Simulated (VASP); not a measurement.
Wanted: the native input for a VASP 6.6.1 run.

| Property | Result |
| --- | --- |
| Task | single point |
| Functional | LDA |
| Potentials or basis | VASP PAW LDA potentials, release 64 (Na_pv, H, F) |
| Cutoff | 520 eV |
| k mesh | 7 × 7 × 7 |
| Occupations | fermi-dirac, width 0.03 eV |
| Spin | no spin polarisation |
| Dipole correction | no |
| Further INCAR settings | ALGO = Normal; EDIFF = 1e-06; NBANDS = 19 |

The structure of NaHF2 lies in POSCAR:

```
NaHF2
1.0
    1.6972920983      0.9799320498      4.5708320076
   -1.6972920983      0.9799320498      4.5708320076
    0.0000000000     -1.9598640997      4.5708320076
Na H F
1 1 2
Direct
    0.0000000000      0.0000000000      0.0000000000
    0.5020729705      0.5020729705      0.5020729705
    0.5808458495      0.5808458495      0.5808458495
    0.4170811800      0.4170811800      0.4170811800
```

This cell differs from its parent crystal: shortest bond scaled by 0.95.

The input as run:

INCAR

```
SYSTEM = NaHF2
PREC     = Accurate       ! precision mode
ENCUT    = 520            ! plane-wave cutoff, eV
EDIFF    = 1E-6           ! SCF threshold, eV
ISMEAR   = -1             ! smearing method
SIGMA    = 0.03           ! smearing width, eV
LREAL    = .FALSE.        ! projectors in reciprocal space
LASPH    = .TRUE.         ! aspherical terms in the spheres
NELM     = 100            ! most SCF steps
ALGO     = Normal         ! electronic algorithm
ISIF     = 2              ! what is computed and relaxed
LWAVE    = .FALSE.        ! write WAVECAR
LCHARG   = .FALSE.        ! write CHGCAR
GGA      = CA             ! functional
NBANDS   = 19             ! bands
```

KPOINTS

```
Automatic mesh
0
G
  7 7 7
  0 0 0
```

Potentials or basis: VASP PAW LDA potentials, release 64 (Na_pv, H, F).

The run is started by

```sh
$ cat potpaw_LDA.64/Na_pv/POTCAR potpaw_LDA.64/H/POTCAR potpaw_LDA.64/F/POTCAR > POTCAR
$ mpirun -np 1 vasp_std > vasp.out
```

It gave:

```json
{"Pressure": "-0.4 GPa", "Largest force": "1.044 eV/Å", "Band gap on the k mesh": "6.70 eV (least direct gap 6.87 eV)"}
```

Caveat: the cell differs from its parent crystal (shortest bond scaled by 0.95); forces of over 1 eV/Å act on the atoms, so gaps and moduli don't describe the material at rest.

Wall time 47 s on 1 thread of Intel(R) Xeon(R) Platinum 8488C (Sapphire Rapids), with other jobs on the host, peak memory 0.19 GiB.
